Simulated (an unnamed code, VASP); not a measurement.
**TiTe2: VASP beside the unnamed code**

```xyz
3
Lattice="3.6826 0.0000 0.0000 -1.8413 3.1892 0.0000 0.0000 0.0000 6.6604" Properties=species:S:1:pos:R:3 pbc="T T T"
Ti    0.0000    0.0000    0.0000
Te    1.8413    1.0631    1.7504
Te    0.0000    2.1261    4.9101
```

Change from the starting cell: strain -0.025 along x and y, +0.025 along z, atoms carried along.

Alike in both runs: task single point; functional PBE; k mesh 12 × 12 × 8; occupations gaussian, width 0.15 eV; no spin polarisation.

```csv
,VASP,unnamed code
version,VASP 6.6.1,unnamed code
potentials or method,"VASP PAW PBE potentials, release 64 (Ti_sv, Te)","scalar-relativistic, plane waves, PAW"
plane-wave cutoff (eV),520,420
valence electrons in the cell,24,44
```

```csv
,VASP,unnamed code,unnamed code less VASP
gap on the k mesh at the Fermi level (eV),none,none,-
pressure (GPa),2.5,2.5,+0.02
"traceless stress, the component that is largest in VASP (GPa)",-0.87,-0.88,-0.008
rms of the force components (eV/Å),0.027,0.022,-0.0051
```

Atom by atom the forces differ by 0.005 eV/Å (rms over components). A gap of «none» marks a metal or a gap that the smearing closes. VASP's potentials hold 24 valence electrons a cell and the unnamed code's 44, so a difference there can come from the potentials and not from the codes.

Spin-orbit coupling is off throughout.

Cost of the runs:

|  | VASP | unnamed code |
| --- | --- | --- |
| wall time | not given | 12 s |
| run on | 1 core | 1 thread |
| processor | Intel Xeon Platinum 8259CL (Skylake/Cascade Lake) | Arm Neoverse V2 |
| launch command | `mpirun -np 1 vasp_std > vasp.out` | `dft run input.yaml --threads 1 --pin off --max-ram 2560MiB --backend cpu --events-out ev --progress --plain --runs-dir out` |

Each time is that of a single run on a shared host, so it is rough. A run may also have computed things that aren't shown. The unnamed code was a development build. These times show the scale of the cost.
